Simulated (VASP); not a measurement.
Input of a VASP 6.6.1 run:

The input INCAR:

```
PREC = Accurate
ENCUT = 600
EDIFF = 1E-6
ISMEAR = -1
SIGMA = 0.05
LREAL = F
LASPH = T
NELM = 120
ALGO = Normal
ISIF = 2
LWAVE = F
LCHARG = F
GGA = PE
NBANDS = 16
GGA_COMPAT = F
```

KPOINTS

```
Automatic mesh
0
Gamma
  12 12 6
```

File POSCAR:

```
BN
1.0
    2.6312174989      0.0000000000      0.0000000000
   -1.3156087494      2.2787011969      0.0000000000
    0.0000000000      0.0000000000      4.2878822532
B N
2 2
Direct
    0.6666666667      0.3333333333      0.9998058547
    0.3333333333      0.6666666667      0.4998058547
    0.6666666667      0.3333333333      0.6251941453
    0.3333333333      0.6666666667      0.1251941453
```

Potentials or basis: VASP PAW PBE potentials, release 64 (B, N).

Run with:

```console
$ cat potpaw_PBE.64/B/POTCAR potpaw_PBE.64/N/POTCAR > POTCAR
$ mpirun -np 1 vasp_std > vasp.out
```

Q: Estimate the largest force.

A: 0.016 eV/Å.

Q: Estimate the pressure.

A: -24.1 GPa.

Q: What does it give for the band gap on the k mesh?

A: 5.35 eV (least direct gap 7.77 eV).

Stress tensor (GPa, compression positive):
```
-27.82   0.00   0.00
  0.00 -27.82   0.00
  0.00   0.00 -16.52
```

Caveat: the stress differs along the axes, from -28 to -17 GPa. A k mesh can miss the band edges.

Time and hardware: the PBE single point behind this (4 atoms in its input) needed 24 s of wall time on one MPI rank of Intel Xeon (Emerald Rapids). The host was shared with other jobs, which can slow a run.
